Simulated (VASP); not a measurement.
# MgO (P6_3/mmc) in VASP: notebook, part 2 of 2

VASP 6.6.1. Earlier steps stand in the parts before.

## Step 4: Single point, LDA

This run uses another cell than the first one, of 10.67 Å³/atom.

File INCAR:

```
PREC     = Accurate       # precision mode
ENCUT    = 600            # plane-wave cutoff, eV
EDIFF    = 1E-6           # SCF threshold, eV
ISMEAR   = 0              # smearing method
SIGMA    = 0.02           # smearing width, eV
LREAL    = False          # projectors in reciprocal space
LASPH    = True           # aspherical terms in the spheres
NELM     = 120            # most SCF steps
ALGO     = Normal         # electronic algorithm
ISIF     = 2              # what is computed and relaxed
LWAVE    = False          # write WAVECAR
LCHARG   = False          # write CHGCAR
NBANDS   = 16             # bands
GGA_COMPAT= False
```

File KPOINTS:

```
regular mesh
0
Gamma
  6 6 6
```

File POSCAR:

```
MgO
1.0
    3.4510613202      0.0000000000      0.0000000000
   -1.7255306601      2.9887067733      0.0000000000
    0.0000000000      0.0000000000      4.1376971202
Mg O
2 2
Direct
    0.6666666667      0.3333333333      0.7500000000
    0.3333333333      0.6666666667      0.2500000000
    0.6666666667      0.3333333333      0.2500000000
    0.3333333333      0.6666666667      0.7500000000
```

Potentials or basis: VASP PAW LDA potentials, release 64 (Mg, O).

On the command line:

```bash
$ cat potpaw_LDA.64/Mg/POTCAR potpaw_LDA.64/O/POTCAR > POTCAR
$ mpirun -np 1 vasp_std > vasp.out
```

OUTCAR:

```text
PREC = Accurate
   ENCUT = 600
   EDIFF = 1E-6
   ISMEAR = 0
   LREAL = False
   LASPH = True
   NELM = 120
   ISIF = 2

 ion  position               nearest neighbor table
   1  0.667  0.333  0.750-   4 1.99   4 1.99   4 1.99   3 2.07   3 2.07   2 2.87   2 2.87   2 2.87
                             2 2.87   2 2.87   2 2.87
   2  0.333  0.667  0.250-   3 1.99   3 1.99   3 1.99   4 2.07   4 2.07   1 2.87   1 2.87   1 2.87
                             1 2.87   1 2.87   1 2.87
   3  0.667  0.333  0.250-   2 1.99   2 1.99   2 1.99   1 2.07   1 2.07
   4  0.333  0.667  0.750-   1 1.99   1 1.99   1 1.99   2 2.07   2 2.07

  LATTYP: Found a hexagonal cell.
 ALAT       =     3.4510613202
 C/A-ratio  =     1.1989636626

  Lattice vectors:

 A1 = (   3.4510613202,   0.0000000000,   0.0000000000)
 A2 = (  -1.7255306601,   2.9887067733,   0.0000000000)
 A3 = (   0.0000000000,   0.0000000000,   4.1376971202)

Analysis of symmetry for initial positions (statically):
=====================================================================
 Subroutine PRICEL returns:
 Original cell was already a primitive cell.

[... 179 lines left out ...]
 cond. band min:       5.3722329584   @ k =   0.0000   0.0000   0.0000
 fundamental gap:      3.4887735413
 Fermi energy:         2.0792119285

 k-point     1 :       0.0000    0.0000    0.0000
  band No.  band energies     occupation
      1     -14.9156      2.00000
      2     -13.3603      2.00000
      3      -1.9351      2.00000
      4       0.0627      2.00000
      5       0.0627      2.00000
      6       1.0301      2.00000
[... 433 lines left out ...]
      3      -1.8776      2.00000
      4      -1.8776      2.00000
      5       0.3288      2.00000
      6       0.3288      2.00000
[... 8 lines left out ...]
     15      16.8187      0.00000
     16      16.8187      0.00000

 [... further k-points ...]

------------------------ aborting loop because EDIFF is reached ----------------------------------------

  FORCE on cell =-STRESS in cart. coord.  units (eV):
  Direction    XX          YY          ZZ          XY          YZ          ZX
  --------------------------------------------------------------------------------------
  -------------------------------------------------------------------------------------
  Total       -0.5367264     -0.5367264     -0.5017122      0.0000000     -0.0000000     -0.0000000
  in kB      -20.1497129    -20.1497129    -18.8352147      0.0000000     -0.0000000     -0.0000000
  external PRESSURE =     -19.7115469 kB  Pullay stress =       0.0000000 kB

 VOLUME and BASIS-vectors are now :
 -----------------------------------------------------------------------------
  energy-cutoff  :      600.00
  volume of cell :       42.68
      direct lattice vectors                 reciprocal lattice vectors
     3.451061320  0.000000000  0.000000000     0.289765932  0.167296439  0.000000000
    -1.725530660  2.988706773  0.000000000     0.000000000  0.334592878  0.000000000
     0.000000000  0.000000000  4.137697120     0.000000000  0.000000000  0.241680329

 POSITION                                       TOTAL-FORCE (eV/Angst)
 -----------------------------------------------------------------------------------
      1.72553      0.99624      3.10327        -0.000000      0.000000     -0.000000
     -0.00000      1.99247      1.03442        -0.000000     -0.000000     -0.000000
      1.72553      0.99624      1.03442         0.000000     -0.000000     -0.000000
     -0.00000      1.99247      3.10327        -0.000000      0.000000      0.000000
 -----------------------------------------------------------------------------------
    total drift:                               -0.000000      0.000000     -0.000000

  FREE ENERGIE OF THE ION-ELECTRON SYSTEM (eV)
  ---------------------------------------------------
  free  energy   TOTEN  =       -26.5330303803 eV

  energy  without entropy=      -26.5330303803  energy(sigma->0) =      -26.53303038
```

OSZICAR:

```text
N       E                     dE             d eps       ncg     rms          rms(c)
DAV:   1     0.643178423512E+02    0.64318E+02   -0.83739E+03   896   0.101E+03
DAV:   2    -0.263877132564E+02   -0.90706E+02   -0.83781E+02  1240   0.207E+02
DAV:   3    -0.305809479600E+02   -0.41932E+01   -0.41821E+01   992   0.456E+01
DAV:   4    -0.305979893100E+02   -0.17041E-01   -0.17041E-01  1096   0.337E+00
DAV:   5    -0.305980723757E+02   -0.83066E-04   -0.83065E-04  1024   0.217E-01    0.110E+01
DAV:   6    -0.267167213289E+02    0.38814E+01   -0.99620E+00   928   0.246E+01    0.352E+00
DAV:   7    -0.266043815407E+02    0.11234E+00   -0.17280E-01   904   0.332E+00    0.205E+00
DAV:   8    -0.265358565065E+02    0.68525E-01   -0.11631E-01   992   0.328E+00    0.523E-01
DAV:   9    -0.265329119232E+02    0.29446E-02   -0.66555E-03   992   0.697E-01    0.119E-01
DAV:  10    -0.265330358638E+02   -0.12394E-03   -0.12479E-04   952   0.969E-02    0.147E-02
DAV:  11    -0.265330316346E+02    0.42292E-05   -0.22560E-05  1128   0.370E-02    0.120E-02
DAV:  12    -0.265330304601E+02    0.11745E-05   -0.29584E-06   944   0.140E-02    0.233E-03
DAV:  13    -0.265330303803E+02    0.79800E-07   -0.12526E-07   480   0.318E-03
   1 F= -.26533030E+02 E0= -.26533030E+02  d E =-.129905E-45
```

Wall time 33 s (1 thread of Intel Xeon 8259CL, shared host); peak memory 0.16 GiB.

Results:

- Free energy: -26.5330 eV
- Pressure: -2.0 GPa
- Band gap on the k mesh: 3.49 eV

Levels at points of the mesh, in eV from the valence-band top:
```
           k point  band 4  band 5  band 6  band 7  band 8  band 9  band 10  band 11  band 12  band 13
(0.00, 0.00, 0.00)   -1.82   -1.82   -0.85   -0.85    0.00    3.49     9.48    12.30    12.47    12.47
(0.50, 0.00, 0.00)   -2.49   -2.45   -2.04   -1.37   -0.55    6.91     9.23     9.75    12.21    12.84
(0.00, 0.00, 0.50)   -2.52   -1.36   -1.36   -1.36   -1.36    6.50     6.50    12.83    12.83    12.83
(0.50, 0.00, 0.50)   -4.06   -1.62   -1.62   -0.88   -0.88    7.25     7.25    12.11    12.11    14.08
```

## Step 5: Summary

```tsv
cell	k mesh	smearing	gap on the mesh (eV)	pressure (GPa)
a = 3.486, b = 3.486, c = 4.178 Å, angles 90.0, 90.0, 120.0°, 4 atoms	6 × 6 × 4	gaussian 0.1 eV	3.33	-6.0
a = 3.427, b = 3.427, c = 4.113 Å, angles 90.0, 90.0, 120.0°, 4 atoms	6 × 6 × 6	gaussian 0.01 eV	3.59	1.0
a = 3.451, b = 3.451, c = 4.138 Å, angles 90.0, 90.0, 120.0°, 4 atoms	6 × 6 × 6	gaussian 0.02 eV	3.49	-2.0
```

Alike in all rows: task single point; level LDA; potentials or basis VASP PAW LDA potentials, release 64 (Mg, O); no spin polarisation; cutoff (eV) 600.

Caveats: the cell stands under tension (at least some runs).

Absolute energies hang on the potentials; compare differences alone.
